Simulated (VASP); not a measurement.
Runs of VASP 6.6.1 on SrO. The structure is that of space group Fm-3m (No. 225), or close to it. The cells are those of the table. 

| cell | gap on the mesh (eV) | pressure (GPa) |
| --- | --- | --- |
| a = 3.344 Å, angles 60.0°, 2 atoms | 3.16 | 45.8 |
| a = 3.925 Å, angles 60.0°, 2 atoms | 3.16 | (a) |
| a = 3.489 Å, angles 60.0°, 2 atoms | 3.61 | 18.0 |
| a = 3.417, b = 3.417, c = 3.344 Å, angles 60.7, 60.7, 58.6°, 2 atoms | 3.17 | 35.7 |
| a = 3.780 Å, angles 60.0°, 2 atoms | 3.77 | (c) |
| a = 3.562, b = 3.562, c = 3.489 Å, angles 60.7, 60.7, 58.6°, 2 atoms | (b) | 12.1 |

Alike in all rows: task single point; level r2SCAN; potentials or basis VASP PAW PBE potentials, release 64 (Sr_sv, O); no spin polarisation; k mesh 8 × 8 × 8; cutoff (eV) 520; smearing gaussian 0.05 eV.

Question: Fill in the values left out.

Answer: (a) -12.4; (b) 3.56; (c) -7.5.

Caveats: the PAW data sets were made with another functional, which shifts forces and pressure a little; the cell stands under pressure (at least some runs); the cell stands under tension (at least some runs); the stress differs along the axes, from 25 to 41 GPa (at least some runs); the stress differs along the axes, from 6 to 15 GPa (at least some runs).

A k mesh can miss the band edges, and the runs leave out spin-orbit coupling on Sr.

Time and hardware: 6 timed runs behind this (r2SCAN single point; inputs of 2 atoms) took 64 s to 2.5 min of wall time each (median 92 s), on one MPI rank of AMD EPYC 7R43 (Zen 3). Launch command: `mpirun -np 1 vasp_std > vasp.out`. The hosts were shared, so the times are rough.
